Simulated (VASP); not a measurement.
# Fe (Im-3m) in VASP: single point with PBE

Aim: the single point of Fe with PBE.

Everything below comes from runs of VASP 6.6.1. Logs are shortened: lines on timing, memory, paths and dates and some standing lists are left out, and cuts for length are marked.

**1. The cell of the first run**

Symmetry: Im-3m, No. 229, cubic system. The conventional cell has a = 2.831 Å, b = 2.831 Å, c = 2.831 Å, α = 90.00°, β = 90.00°, γ = 90.00°. Fe (site symmetry m-3m) has 14 Fe at 2.45 to 2.83 Å within 3.2 Å.

**2. Single point, PBE, collinear spin, ferromagnetic start**

INCAR reads:

```
ALGO     = Normal         # electronic algorithm
EDIFF    = 1E-6           # SCF threshold, eV
ENCUT    = 600            # plane-wave cutoff, eV
GGA      = PE             # functional
GGA_COMPAT= F            
ISIF     = 2              # what is computed and relaxed
ISMEAR   = 0              # smearing method
ISPIN    = 2              # spin polarisation
LASPH    = T              # aspherical terms in the spheres
LCHARG   = F              # write CHGCAR
LMAXMIX  = 4              # l up to which the mixer works
LORBIT   = 11             # projections on sites
LREAL    = F              # projectors in reciprocal space
LWAVE    = F              # write WAVECAR
MAGMOM   = 2.25           # initial moments
NBANDS   = 14             # bands
NELM     = 200            # most SCF steps
PREC     = Accurate       # precision mode
SIGMA    = 0.1            # smearing width, eV
```

KPOINTS reads:

```
k-points
0
Gamma
  20 20 20
```

POSCAR reads:

```
Fe
1.0
   -1.4157143766      1.4157143766      1.4157143766
    1.4157143766     -1.4157143766      1.4157143766
    1.4157143766      1.4157143766     -1.4157143766
Fe
1
Direct
    0.0000000000      0.0000000000      0.0000000000
```

Potentials or basis: VASP PAW PBE potentials, release 64 (Fe).

Started as:

```console
> cat potpaw_PBE.64/Fe/POTCAR > POTCAR
> mpirun -np 1 vasp_std > vasp.out
```

OUTCAR:

```text
EDIFF = 1E-6
   ENCUT = 600
   GGA = PE
   ISIF = 2
   ISMEAR = 0
   ISPIN = 2
   LASPH = T
   LORBIT = 11
   LREAL = F
   NELM = 200
   PREC = Accurate

 ion  position               nearest neighbor table
   1  0.000  0.000  0.000-

  LATTYP: Found a body centered cubic cell.
 ALAT       =     2.8314287532

  Lattice vectors:

 A1 = (  -1.4157143766,   1.4157143766,   1.4157143766)
 A2 = (   1.4157143766,  -1.4157143766,   1.4157143766)
 A3 = (   1.4157143766,   1.4157143766,  -1.4157143766)

Analysis of symmetry for initial positions (statically):
=====================================================================
 Subroutine PRICEL returns:
 Original cell was already a primitive cell.

 Routine SETGRP: Setting up the symmetry group for a
 body centered cubic supercell.

 Subroutine GETGRP returns: Found 48 space group operations
 (whereof 48 operations were pure point group operations)
 out of a pool of 48 trial point group operations.

The static configuration has the point symmetry O_h .

Analysis of symmetry for dynamics (positions and initial velocities):
=====================================================================
 Subroutine PRICEL returns:
 Original cell was already a primitive cell.

 Routine SETGRP: Setting up the symmetry group for a
 body centered cubic supercell.

 Subroutine GETGRP returns: Found 48 space group operations
 (whereof 48 operations were pure point group operations)
 out of a pool of 48 trial point group operations.

The dynamic configuration has the point symmetry O_h .

Analysis of structural, dynamic, and magnetic symmetry:
=====================================================================
 Subroutine PRICEL returns:
 Original cell was already a primitive cell.

 Routine SETGRP: Setting up the symmetry group for a
 body centered cubic supercell.

 Subroutine GETGRP returns: Found 48 space group operations
 (whereof 48 operations were pure point group operations)
 out of a pool of 48 trial point group operations.

The overall configuration has the point symmetry O_h .

 Subroutine INISYM returns: Found 48 space group operations
 (whereof 48 operations are pure point group operations),
 and found     1 'primitive' translations

----------------------------------------------------------------------------------------

                                     Primitive cell

  volume of cell :      11.3498

  direct lattice vectors                    reciprocal lattice vectors
    -1.415714377  1.415714377  1.415714377     0.000000000  0.353178585  0.353178585
     1.415714377 -1.415714377  1.415714377     0.353178585  0.000000000  0.353178585
     1.415714377  1.415714377 -1.415714377     0.353178585  0.353178585  0.000000000

  length of vectors
     2.452089229  2.452089229  2.452089229     0.499469945  0.499469945  0.499469945

  position of ions in fractional coordinates (direct lattice)
     0.000000000  0.000000000  0.000000000

  ion indices of the primitive-cell ions
   primitive index   ion index
                 1           1

----------------------------------------------------------------------------------------

 KPOINTS: k-points

Automatic generation of k-mesh.
 Grid dimensions read from file:
 generate k-points for:   20   20   20

 Generating k-lattice:

  Cartesian coordinates                     Fractional coordinates (reciprocal lattice)
     0.000000000  0.017658929  0.017658929     0.050000000  0.000000000  0.000000000
     0.017658929  0.000000000  0.017658929     0.000000000  0.050000000  0.000000000
     0.017658929  0.017658929  0.000000000     0.000000000  0.000000000  0.050000000

  Length of vectors
     0.024973497  0.024973497  0.024973497

  Shift w.r.t. Gamma in fractional coordinates (k-lattice)
     0.000000000  0.000000000  0.000000000

 Subroutine IBZKPT returns following result:
 ===========================================

 Found    256 irreducible k-points:

 Following reciprocal coordinates:
            Coordinates               Weight
  0.000000  0.000000  0.000000      1.000000
  0.050000  0.000000  0.000000     12.000000
  0.100000  0.000000  0.000000     12.000000
  0.150000  0.000000  0.000000     12.000000
  0.200000  0.000000  0.000000     12.000000
  0.250000  0.000000  0.000000     12.000000
[... 16 lines left out ...]
  0.200000  0.100000 -0.000000     48.000000
  0.250000  0.100000  0.000000     48.000000
 [... further k-points ...]
   k-points           NKPTS =    256   k-points in BZ     NKDIM =    256   number of bands    NBANDS=     14
   number of dos      NEDOS =    301   number of ions     NIONS =      1
   total plane-waves  NPLWV =   8000
   dimension x,y,z NGX =    20 NGY =   20 NGZ =   20
   dimension x,y,z NGXF=    40 NGYF=   40 NGZF=   40
   ions per type =               1
   NGX,Y,Z   is equivalent  to a cutoff of  13.56, 13.56, 13.56 a.u.
   NGXF,Y,Z  is equivalent  to a cutoff of  27.12, 27.12, 27.12 a.u.
 SYSTEM =  unknown system
   PREC   = accura    normal or accurate (medium, high low for compatibility)
   ISTART =      0    job   : 0-new  1-cont  2-samecut
   ICHARG =      2    charge: 1-file 2-atom 10-const
   ISPIN  =      2    spin polarized calculation?
   LNONCOLLINEAR =      F non collinear calculations
   LSORBIT =      F    spin-orbit coupling
   LASPH  =      T    aspherical Exc in radial PAW
   ENCUT  =  600.0 eV  44.10 Ry    6.64 a.u.   4.90  4.90  4.90*2*pi/ulx,y,z
   NELM   =    200;   NELMIN=  2; NELMDL= -5     # of ELM steps
   EDIFF  = 0.1E-05   stopping-criterion for ELM
   LREAL  =      F    real-space projection
   EDIFFG = 0.1E-04   stopping-criterion for IOM
   NSW    =      0    number of steps for IOM
   IBRION =     -1    ionic relax: 0-MD 1-quasi-New 2-CG
   NFREE  =      0    steps in history (QN), initial steepest desc. (CG)
   ISIF   =      2    stress and relaxation
   ISYM   =      2    0-nonsym 1-usesym 2-fastsym
   POTIM  = 0.5000    time-step for ionic-motion
   TEBEG  =    0.0;   TEEND  =   0.0 temperature during run
   PSTRESS=    0.0 pullay stress
   NELECT =       8.0000    total number of electrons
   NUPDOWN=      -1.0000    fix difference up-down
   EMIN   =  10.00;   EMAX   =-10.00  energy-range for DOS
   EFERMI =   0.00;   METHOD = LEGACY
   ISMEAR =     0;   SIGMA  =   0.10  broadening in eV -4-tet -1-fermi 0-gaus
   EFERMI_NEDOS =   21; number of points for ismear=-14 and -15
   IALGO  =     38    algorithm
   IMIX   =      4    mixing-type and parameters
     AMIX     =   0.40;   BMIX     =  1.00
     AMIX_MAG =   1.60;   BMIX_MAG =  1.00
  volume/ion in A,a.u.               =      11.35        76.59
  Fermi-wavevector in a.u.,A,eV,Ry     =   1.456943  2.753223 28.880849  2.122683
  Thomas-Fermi vector in A             =   2.573802
   LORBIT       =     11    0 simple, 1 ext, 2 COOP (PROOUT), +10 PAW based schemes
   GGA     = PE    functional components
   LHFCALC =     F    Hartree Fock is set to
   AEXX    =    0.0000 exact exchange contribution
   IVDW    =     0    specifies the selected vdW correction
   LEPSILON=     F    determine dielectric tensor
   LRPA    =     F    only Hartree local field effects (RPA)
 spin polarized calculation
 Gauss-broadening in eV      SIGMA  =   0.10
  energy-cutoff  :      600.00
  volume of cell :       11.35
 maximum number of plane-waves:       394
   NGX =  9   NGY =  9   NGZ =  9

 number of electron       8.0000006 magnetization       2.1957504

 Free energy of the ion-electron system (eV)
  ---------------------------------------------------
  ext. energy  EPLUGINS =         0.00000000
  ---------------------------------------------------
  free energy    TOTEN  =        -8.24473841 eV

  energy without entropy =       -8.23940983  energy(sigma->0) =       -8.24207412

 E-fermi :   5.8294     XC(G=0): -13.1224

 val. band max:        5.8281372885   @ k =  -0.4500  -0.4500   0.3000
 cond. band min:       5.8315346516   @ k =  -0.4000   0.5000   0.1500
 fundamental gap:      0.0033973631
 Fermi energy:         5.8293534170

 spin component 1

 k-point     1 :       0.0000    0.0000    0.0000
  band No.  band energies     occupation
      1      -2.6053      1.00000
      2       3.5231      1.00000
      3       3.5231      1.00000
      4       3.5231      1.00000
      5       4.7358      1.00000
      6       4.7358      1.00000
      7      30.8652      0.00000
      8      30.8652      0.00000
      9      30.8652      0.00000
     10      35.9545      0.00000
     11      35.9545      0.00000
     12      38.2592      0.00000
     13      38.2592      0.00000
     14      38.2592      0.00000
[... 375 lines left out ...]
 k-point    24 :       0.2500    0.1000    0.0000
  band No.  band energies     occupation
      1       0.5518      1.00000
      2       2.8063      1.00000
      3       3.2637      1.00000
      4       4.5678      1.00000
      5       4.9350      1.00000
      6       5.5410      0.99998
      7      19.5296      0.00000
      8      24.0136      0.00000
      9      27.4962      0.00000
     10      30.9531      0.00000
     11      35.3649      0.00000
     12      36.8508      0.00000
     13      42.5464      0.00000
     14      44.6225      0.00000

 [... further k-points ...]

 spin component 2

 k-point     1 :       0.0000    0.0000    0.0000
  band No.  band energies     occupation
      1      -2.4371      1.00000
      2       5.4376      1.00000
      3       5.4378      1.00000
      4       5.4378      1.00000
      5       7.4934      0.00000
      6       7.4935      0.00000
      7      30.6138      0.00000
      8      30.6138      0.00000
      9      30.6138      0.00000
     10      36.1506      0.00000
     11      36.1506      0.00000
     12      38.9182      0.00000
     13      38.9182      0.00000
     14      38.9182      0.00000
[... 375 lines left out ...]
 k-point    24 :       0.2500    0.1000    0.0000
  band No.  band energies     occupation
      1       0.9877      1.00000
      2       4.5740      1.00000
      3       4.8785      1.00000
      4       7.0867      0.00000
      5       7.5013      0.00000
      6       7.7507      0.00000
      7      20.2816      0.00000
      8      24.4144      0.00000
      9      28.0656      0.00000
     10      31.1764      0.00000
     11      35.8634      0.00000
     12      37.1853      0.00000
     13      42.7735      0.00000
     14      45.0766      0.00000

 [... further k-points ...]

------------------------ aborting loop because EDIFF is reached ----------------------------------------

  FORCE on cell =-STRESS in cart. coord.  units (eV):
  Direction    XX          YY          ZZ          XY          YZ          ZX
  --------------------------------------------------------------------------------------
  -------------------------------------------------------------------------------------
  Total        0.0078063      0.0078063      0.0078063     -0.0000000      0.0000000     -0.0000000
  in kB        1.1019615      1.1019615      1.1019615     -0.0000000      0.0000000     -0.0000000
  external PRESSURE =       1.1019615 kB  Pullay stress =       0.0000000 kB

 VOLUME and BASIS-vectors are now :
 -----------------------------------------------------------------------------
  energy-cutoff  :      600.00
  volume of cell :       11.35
      direct lattice vectors                 reciprocal lattice vectors
    -1.415714377  1.415714377  1.415714377     0.000000000  0.353178585  0.353178585
     1.415714377 -1.415714377  1.415714377     0.353178585  0.000000000  0.353178585
     1.415714377  1.415714377 -1.415714377     0.353178585  0.353178585  0.000000000

 POSITION                                       TOTAL-FORCE (eV/Angst)
 -----------------------------------------------------------------------------------
      0.00000      0.00000      0.00000         0.000000      0.000000     -0.000000
 -----------------------------------------------------------------------------------
    total drift:                                0.000000     -0.000000      0.000000

  FREE ENERGIE OF THE ION-ELECTRON SYSTEM (eV)
  ---------------------------------------------------
  free  energy   TOTEN  =        -8.2447384090 eV

  energy  without entropy=       -8.2394098251  energy(sigma->0) =       -8.24207412

 total charge

# of ion       s       p       d       tot
------------------------------------------
    1        0.488   0.543   6.240   7.270

 magnetization (x)

# of ion       s       p       d       tot
------------------------------------------
    1       -0.013  -0.056   2.261   2.192
```

Run time: 75 s. Hardware: 1 thread of Intel Xeon (Emerald Rapids), shared host; peak memory 0.19 GiB.

What came out:

| Quantity | Value |
| --- | --- |
| Free energy | -8.2447 eV |
| Pressure | 0.1 GPa |
| Net moment | 2.20 μB per cell |
| Site moments | Fe +2.19 μB |
| Valence electrons inside the program's atomic spheres | Fe 7.27 |
